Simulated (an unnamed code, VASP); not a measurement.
## One calculation of Te2Mo, two programs

```xyz
3
Lattice="3.5750 0.0000 0.0000 -1.7875 3.0960 0.0000 0.0000 0.0000 32.0000" Properties=species:S:1:pos:R:3 pbc="T T T"
Mo    0.0000    0.0000   16.0000
Te    0.0000    2.0640   17.8165
Te    0.0000    2.0640   14.1835
```

Alike in both runs: task single point; functional PBE; dispersion D3(BJ); k mesh 9 × 9 × 1; occupations gaussian, width 0.02 eV; no spin polarisation.

|  | VASP | unnamed code |
| --- | --- | --- |
| version | VASP 6.6.1 | unnamed code |
| potentials or method | VASP PAW PBE potentials, release 64 (Mo_sv, Te), cutoff 400 eV | scalar-relativistic, plane waves, PAW |
| valence electrons in the cell | 26 | 46 |

|  | VASP | unnamed code | unnamed code less VASP |
| --- | --- | --- | --- |
| gap on the k mesh at the Fermi level (eV) | 1.05 | 1.05 | +0.001 |
| least direct gap on the mesh (eV) | 1.05 | 1.05 | +0.001 |
| rms of the force components (eV/Å) | 0.154 | 0.160 | +0.0066 |

Atom by atom the forces differ by 0.007 eV/Å (rms over components). VASP's potentials hold 26 valence electrons a cell and the unnamed code's 46, so a difference there can come from the potentials and not from the codes.

Spin-orbit coupling is off throughout.

Time and hardware:

- unnamed code: 14 s of wall time on 1 thread of an Arm Neoverse V2, started by `dft run input.yaml --threads 1 --pin off --max-ram 3072MiB --backend cpu --events-out ev --progress --plain --runs-dir out`.

Each run was timed once on a host shared with other jobs, which can slow it. A time includes anything else that the run computed. The unnamed code was a development build.
